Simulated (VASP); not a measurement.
# Pd (Im-3m) in VASP: single point with PBEsol

Aim: the single point of Pd with PBEsol.

All numbers are computed with VASP 6.6.1; they aren't measurements. Logs are shortened: lines on timing, memory, paths and dates and some standing lists are left out, and cuts for length are marked.

## (1) The cell of the first run

It takes space group Im-3m (No. 229, cubic). The conventional cell has a = 3.086 Å, b = 3.086 Å, c = 3.086 Å, α = 90.00°, β = 90.00°, γ = 90.00°. Pd (site symmetry m-3m) has 14 Pd at 2.67 to 3.09 Å within 3.5 Å.

This isn't the form of Pd at room conditions, which is fcc.

## (2) Single point, PBEsol

INCAR reads:

```
SYSTEM = Pd
  PREC = Accurate
  ENCUT = 500
  EDIFF = 1E-6
  ISMEAR = 0
  SIGMA = 0.1
  LREAL = .FALSE.
  LASPH = .TRUE.
  NELM = 120
  ALGO = Normal
  ISIF = 2
  LWAVE = .FALSE.
  LCHARG = .FALSE.
  GGA = PS
  NBANDS = 11
  GGA_COMPAT = .FALSE.
```

KPOINTS reads:

```
Automatic mesh
0
G
  8 8 8
  0 0 0
```

POSCAR reads:

```
Pd
1.0
   -1.5431889841      1.5431889841      1.5431889841
    1.5431889841     -1.5431889841      1.5431889841
    1.5431889841      1.5431889841     -1.5431889841
Pd
1
Direct
    0.0000000000      0.0000000000      0.0000000000
```

Potentials or basis: VASP PAW PBE potentials, release 64 (Pd).

Command:

```console
> cat potpaw_PBE.64/Pd/POTCAR > POTCAR
> mpirun -np 1 vasp_std > vasp.out
```

OUTCAR:

```text
SYSTEM = Pd
   PREC = Accurate
   ENCUT = 500
   EDIFF = 1E-6
   ISMEAR = 0
   LREAL = .FALSE.
   LASPH = .TRUE.
   NELM = 120
   ISIF = 2
   GGA = PS

 ion  position               nearest neighbor table
   1  0.000  0.000  0.000-

  LATTYP: Found a body centered cubic cell.
 ALAT       =     3.0863779682

  Lattice vectors:

 A1 = (  -1.5431889841,   1.5431889841,   1.5431889841)
 A2 = (   1.5431889841,  -1.5431889841,   1.5431889841)
 A3 = (   1.5431889841,   1.5431889841,  -1.5431889841)

Analysis of symmetry for initial positions (statically):
=====================================================================
 Subroutine PRICEL returns:
 Original cell was already a primitive cell.

 Routine SETGRP: Setting up the symmetry group for a
 body centered cubic supercell.

 Subroutine GETGRP returns: Found 48 space group operations
 (whereof 48 operations were pure point group operations)
 out of a pool of 48 trial point group operations.

The static configuration has the point symmetry O_h .

Analysis of symmetry for dynamics (positions and initial velocities):
=====================================================================
 Subroutine PRICEL returns:
 Original cell was already a primitive cell.

 Routine SETGRP: Setting up the symmetry group for a
 body centered cubic supercell.

 Subroutine GETGRP returns: Found 48 space group operations
 (whereof 48 operations were pure point group operations)
 out of a pool of 48 trial point group operations.

The dynamic configuration has the point symmetry O_h .

 Subroutine INISYM returns: Found 48 space group operations
 (whereof 48 operations are pure point group operations),
 and found     1 'primitive' translations

----------------------------------------------------------------------------------------

                                     Primitive cell

  volume of cell :      14.7000

  direct lattice vectors                    reciprocal lattice vectors
    -1.543188984  1.543188984  1.543188984     0.000000000  0.324004386  0.324004386
     1.543188984 -1.543188984  1.543188984     0.324004386  0.000000000  0.324004386
     1.543188984  1.543188984 -1.543188984     0.324004386  0.324004386  0.000000000

  length of vectors
     2.672881726  2.672881726  2.672881726     0.458211398  0.458211398  0.458211398

  position of ions in fractional coordinates (direct lattice)
     0.000000000  0.000000000  0.000000000

  ion indices of the primitive-cell ions
   primitive index   ion index
                 1           1

----------------------------------------------------------------------------------------

 KPOINTS: Automatic mesh

Automatic generation of k-mesh.
 Grid dimensions read from file:
 generate k-points for:    8    8    8

 Generating k-lattice:

  Cartesian coordinates                     Fractional coordinates (reciprocal lattice)
     0.000000000  0.040500548  0.040500548     0.125000000  0.000000000  0.000000000
     0.040500548  0.000000000  0.040500548     0.000000000  0.125000000  0.000000000
     0.040500548  0.040500548  0.000000000     0.000000000  0.000000000  0.125000000

  Length of vectors
     0.057276425  0.057276425  0.057276425

  Shift w.r.t. Gamma in fractional coordinates (k-lattice)
     0.000000000  0.000000000  0.000000000

 Subroutine IBZKPT returns following result:
 ===========================================

 Found     29 irreducible k-points:

 Following reciprocal coordinates:
            Coordinates               Weight
  0.000000  0.000000  0.000000      1.000000
  0.125000  0.000000  0.000000     12.000000
  0.250000  0.000000  0.000000     12.000000
  0.375000  0.000000  0.000000     12.000000
  0.500000  0.000000  0.000000      6.000000
  0.125000  0.125000  0.000000     24.000000
[... 16 lines left out ...]
 -0.250000  0.250000  0.250000      6.000000
 -0.375000  0.375000  0.250000     24.000000
 [... further k-points ...]
   k-points           NKPTS =     29   k-points in BZ     NKDIM =     29   number of bands    NBANDS=     11
   number of dos      NEDOS =    301   number of ions     NIONS =      1
   total plane-waves  NPLWV =   8000
   dimension x,y,z NGX =    20 NGY =   20 NGZ =   20
   dimension x,y,z NGXF=    40 NGYF=   40 NGZF=   40
   ions per type =               1
   NGX,Y,Z   is equivalent  to a cutoff of  12.44, 12.44, 12.44 a.u.
   NGXF,Y,Z  is equivalent  to a cutoff of  24.88, 24.88, 24.88 a.u.
 SYSTEM =  Pd
   PREC   = accura    normal or accurate (medium, high low for compatibility)
   ISTART =      0    job   : 0-new  1-cont  2-samecut
   ICHARG =      2    charge: 1-file 2-atom 10-const
   ISPIN  =      1    spin polarized calculation?
   LNONCOLLINEAR =      F non collinear calculations
   LSORBIT =      F    spin-orbit coupling
   LASPH  =      T    aspherical Exc in radial PAW
   ENCUT  =  500.0 eV  36.75 Ry    6.06 a.u.   4.87  4.87  4.87*2*pi/ulx,y,z
   NELM   =    120;   NELMIN=  2; NELMDL= -5     # of ELM steps
   EDIFF  = 0.1E-05   stopping-criterion for ELM
   LREAL  =      F    real-space projection
   EDIFFG = 0.1E-04   stopping-criterion for IOM
   NSW    =      0    number of steps for IOM
   IBRION =     -1    ionic relax: 0-MD 1-quasi-New 2-CG
   NFREE  =      0    steps in history (QN), initial steepest desc. (CG)
   ISIF   =      2    stress and relaxation
   ISYM   =      2    0-nonsym 1-usesym 2-fastsym
   POTIM  = 0.5000    time-step for ionic-motion
   TEBEG  =    0.0;   TEEND  =   0.0 temperature during run
   PSTRESS=    0.0 pullay stress
   NELECT =      10.0000    total number of electrons
   NUPDOWN=      -1.0000    fix difference up-down
   EMIN   =  10.00;   EMAX   =-10.00  energy-range for DOS
   EFERMI =   0.00;   METHOD = LEGACY
   ISMEAR =     0;   SIGMA  =   0.10  broadening in eV -4-tet -1-fermi 0-gaus
   EFERMI_NEDOS =   21; number of points for ismear=-14 and -15
   IALGO  =     38    algorithm
   IMIX   =      4    mixing-type and parameters
     AMIX     =   0.40;   BMIX     =  1.00
     AMIX_MAG =   1.60;   BMIX_MAG =  1.00
  volume/ion in A,a.u.               =      14.70        99.20
  Fermi-wavevector in a.u.,A,eV,Ry     =   1.439801  2.720829 28.205233  2.073026
  Thomas-Fermi vector in A             =   2.558616
   LORBIT       =      0    0 simple, 1 ext, 2 COOP (PROOUT), +10 PAW based schemes
   GGA     = PS    functional components
   LHFCALC =     F    Hartree Fock is set to
   AEXX    =    0.0000 exact exchange contribution
   IVDW    =     0    specifies the selected vdW correction
   LEPSILON=     F    determine dielectric tensor
   LRPA    =     F    only Hartree local field effects (RPA)
 non-spin polarized calculation
 Gauss-broadening in eV      SIGMA  =   0.10
  energy-cutoff  :      500.00
  volume of cell :       14.70
 maximum number of plane-waves:       384
   NGX =  9   NGY =  9   NGZ =  9

 number of electron      10.0000000 magnetization

 number of electron       9.9999999 magnetization

 Free energy of the ion-electron system (eV)
  ---------------------------------------------------
  ext. energy  EPLUGINS =         0.00000000
  ---------------------------------------------------
  free energy    TOTEN  =        -5.88638524 eV

  energy without entropy =       -5.87648107  energy(sigma->0) =       -5.88143315

 E-fermi :   9.6475     XC(G=0): -13.3955

 val. band max:        9.6433174463   @ k =  -0.3750   0.5000   0.1250
 cond. band min:       9.6817963086   @ k =  -0.3750   0.5000   0.2500
 fundamental gap:      0.0384788623
 Fermi energy:         9.6475069029

 k-point     1 :       0.0000    0.0000    0.0000
  band No.  band energies     occupation
      1       2.4190      2.00000
      2       6.6868      2.00000
      3       6.6868      2.00000
      4       6.6868      2.00000
      5       8.7237      2.00000
      6       8.7237      2.00000
      7      29.0064      0.00000
      8      29.0064      0.00000
      9      29.0064      0.00000
     10      35.9643      0.00000
     11      37.6391      0.00000

 k-point     2 :       0.1250    0.0000    0.0000
  band No.  band energies     occupation
      1       3.0012      2.00000
      2       6.4891      2.00000
      3       6.6898      2.00000
      4       7.1126      2.00000
      5       8.5207      2.00000
      6       8.7406      2.00000
      7      28.4967      0.00000
      8      28.9621      0.00000
      9      29.7245      0.00000
     10      34.8402      0.00000
     11      35.3408      0.00000

 k-point     3 :       0.2500    0.0000    0.0000
  band No.  band energies     occupation
      1       4.2247      2.00000
      2       6.0407      2.00000
      3       6.9585      2.00000
      4       8.2544      2.00000
      5       8.3890      2.00000
      6       8.8072      2.00000
      7      25.1773      0.00000
      8      27.4583      0.00000
      9      31.5069      0.00000
     10      32.4879      0.00000
     11      34.3234      0.00000

 k-point     4 :       0.3750    0.0000    0.0000
  band No.  band energies     occupation
      1       4.4442      2.00000
      2       5.6273      2.00000
      3       8.4889      2.00000
      4       8.9130      2.00000
      5       9.0664      2.00000
      6       9.6288      1.20853
      7      20.4208      0.00000
      8      25.5261      0.00000
      9      28.9410      0.00000
     10      33.3447      0.00000
     11      34.8368      0.00000

 k-point     5 :       0.5000    0.0000    0.0000
  band No.  band energies     occupation
      1       4.2990      2.00000
      2       5.4648      2.00000
      3       8.6461      2.00000
      4       8.9695      2.00000
      5      10.3033      0.00000
      6      10.9811      0.00000
      7      17.6216      0.00000
      8      24.7670      0.00000
      9      27.5043      0.00000
     10      34.1067      0.00000
     11      35.2637      0.00000
[... 211 lines left out ...]
 k-point    21 :      -0.3750   -0.3750    0.1250
  band No.  band energies     occupation
      1       5.9168      2.00000
      2       5.9168      2.00000
      3       5.9509      2.00000
      4       9.0853      2.00000
      5       9.0853      2.00000
      6      17.7151      0.00000
      7      17.7151      0.00000
      8      18.4790      0.00000
      9      31.0946      0.00000
     10      31.0946      0.00000
     11      31.5037      0.00000

 k-point    22 :       0.2500    0.2500    0.2500
  band No.  band energies     occupation
      1       6.0411      2.00000
      2       6.0411      2.00000
      3       6.0411      2.00000
      4       9.0203      2.00000
      5       9.0203      2.00000
      6      18.4954      0.00000
      7      19.1877      0.00000
      8      19.1877      0.00000
      9      19.1877      0.00000
     10      36.0326      0.00000
     11      40.4986      0.00000

 k-point    23 :      -0.2500    0.2500    0.2500
  band No.  band energies     occupation
      1       5.5084      2.00000
      2       6.3506      2.00000
      3       7.3299      2.00000
      4       7.3299      2.00000
      5       8.1737      2.00000
      6      10.3720      0.00000
      7      26.6551      0.00000
      8      26.6589      0.00000
      9      26.6589      0.00000
     10      27.2865      0.00000
     11      35.9585      0.00000

 k-point    24 :      -0.3750    0.3750    0.2500
  band No.  band energies     occupation
      1       5.4014      2.00000
      2       5.8050      2.00000
      3       7.3361      2.00000
      4       7.9360      2.00000
      5       9.3678      1.99992
      6      12.5910      0.00000
      7      21.6335      0.00000
      8      24.1088      0.00000
      9      26.5422      0.00000
     10      28.9787      0.00000
     11      35.8292      0.00000

 [... further k-points ...]

------------------------ aborting loop because EDIFF is reached ----------------------------------------

  FORCE on cell =-STRESS in cart. coord.  units (eV):
  Direction    XX          YY          ZZ          XY          YZ          ZX
  --------------------------------------------------------------------------------------
  -------------------------------------------------------------------------------------
  Total       -0.0280157     -0.0280157     -0.0280157      0.0000000      0.0000000     -0.0000000
  in kB       -3.0534821     -3.0534821     -3.0534821      0.0000000      0.0000000     -0.0000000
  external PRESSURE =      -3.0534821 kB  Pullay stress =       0.0000000 kB

 VOLUME and BASIS-vectors are now :
 -----------------------------------------------------------------------------
  energy-cutoff  :      500.00
  volume of cell :       14.70
      direct lattice vectors                 reciprocal lattice vectors
    -1.543188984  1.543188984  1.543188984     0.000000000  0.324004386  0.324004386
     1.543188984 -1.543188984  1.543188984     0.324004386  0.000000000  0.324004386
     1.543188984  1.543188984 -1.543188984     0.324004386  0.324004386  0.000000000

 POSITION                                       TOTAL-FORCE (eV/Angst)
 -----------------------------------------------------------------------------------
      0.00000      0.00000      0.00000        -0.000000      0.000000      0.000000
 -----------------------------------------------------------------------------------
    total drift:                                0.000000     -0.000000      0.000000

  FREE ENERGIE OF THE ION-ELECTRON SYSTEM (eV)
  ---------------------------------------------------
  free  energy   TOTEN  =        -5.8863852351 eV

  energy  without entropy=       -5.8764810688  energy(sigma->0) =       -5.88143315
```

Wall time 5.6 s (1 thread of Intel Xeon 8481C, shared host); peak memory 0.12 GiB.

Results:

* Free energy: -5.8864 eV
* Pressure: -0.3 GPa
* Band gap on the k mesh: zero (bands 5 and 6 overlap by 1.58 eV)

Caveat: the PAW data sets were made with another functional, which shifts forces and pressure a little.

The gap in the log of VASP goes by the Fermi energy; the results here count the filled bands.